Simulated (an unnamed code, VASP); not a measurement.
## CuI: VASP beside the unnamed code

File INCAR:

```
PREC     = Accurate       # precision mode
ENCUT    = 600            # plane-wave cutoff, eV
EDIFF    = 1E-7           # SCF threshold, eV
ISMEAR   = 0              # smearing method
SIGMA    = 0.1            # smearing width, eV
LREAL    = False          # projectors in reciprocal space
LASPH    = True           # aspherical terms in the spheres
NELM     = 60             # most SCF steps
ALGO     = Normal         # electronic algorithm
ISIF     = 3              # what is computed and relaxed
LWAVE    = False          # write WAVECAR
LCHARG   = False          # write CHGCAR
GGA      = PE             # functional
IBRION   = 2              # ionic algorithm
NSW      = 100            # ionic steps
EDIFFG   = -0.05          # ionic threshold
```

KPOINTS

```
Automatic mesh
0
Gamma
  6 6 6
```

Contents of POSCAR:

```
CuI
1.0
    2.0775000000      1.1994451842      6.8266666667
   -2.0775000000      1.1994451842      6.8266666667
    0.0000000000     -2.3988903685      6.8266666667
Cu I
2 2
Direct
    0.1293000000      0.1293000000      0.1293000000
    0.8707000000      0.8707000000      0.8707000000
    0.0000000000      0.0000000000      0.0000000000
    0.5000000000      0.5000000000      0.5000000000
```

Input for the unnamed code:

```yaml
crystal:
  lattice:
    - [2.0775, 1.1994451842, 6.8266666667]
    - [-2.0775, 1.1994451842, 6.8266666667]
    - [0.0, -2.3988903685, 6.8266666667]
  atoms:
    - { symbol: Cu, position: [0.1293, 0.1293, 0.1293] }
    - { symbol: Cu, position: [0.8707, 0.8707, 0.8707] }
    - { symbol: I, position: [0.0, 0.0, 0.0] }
    - { symbol: I, position: [0.5, 0.5, 0.5] }
basis:
  ecutwfc: 420
kpoints:
  mp_grid: { grid: [6, 6, 6] }
hamiltonian:
  xc: pbe
scf:
  occupations: { method: gaussian, width: 0.1 }
output:
  forces: true
  stress: true
  eigenvalues: true
relax:
  adjacent_minimum: "off"
  f_tol: 0.05
  max_steps: 80
  cell: { stress_tol: 0.5 }
```

Alike in both runs: task relaxation of cell and atoms; functional PBE; k mesh 6 × 6 × 6; occupations gaussian, width 0.1 eV; no spin polarisation.

|  | VASP | unnamed code |
| --- | --- | --- |
| version | VASP 6.6.1 | unnamed code |
| potentials or method | VASP PAW PBE potentials, release 64 (Cu, I), cutoff 600 eV | scalar-relativistic, plane waves, PAW |
| valence electrons in the cell | 36 | 72 |

|  | VASP | unnamed code | unnamed code less VASP |
| --- | --- | --- | --- |
| gap on the k mesh at the Fermi level, each at its own relaxed structure (eV) | none | none | - |
| relaxed volume (Å³/atom) | 29.45 | 29.42 | -0.031 |
| relaxed cell length with the largest relative difference (Å) | 7.199 | 7.278 | +0.0795 |

A gap of «none» marks a metal or a gap that the smearing closes. VASP's potentials hold 36 valence electrons a cell and the unnamed code's 72, so a difference there can come from the potentials and not from the codes.

Neither program's run includes spin-orbit coupling. Noted on VASP's run: the volume moved by over 15 %.

Time and hardware:

- unnamed code: 58 s of wall time on 1 thread of an Arm Neoverse V1, started by `dft run input.yaml --threads 1 --pin off --max-ram 2560MiB --backend cpu --events-out ev --progress --plain --runs-dir out`.

Each run was timed once on a shared host, so it is rough. The unnamed code's time covers its whole relaxation, of 6 steps. The unnamed code was a development build.
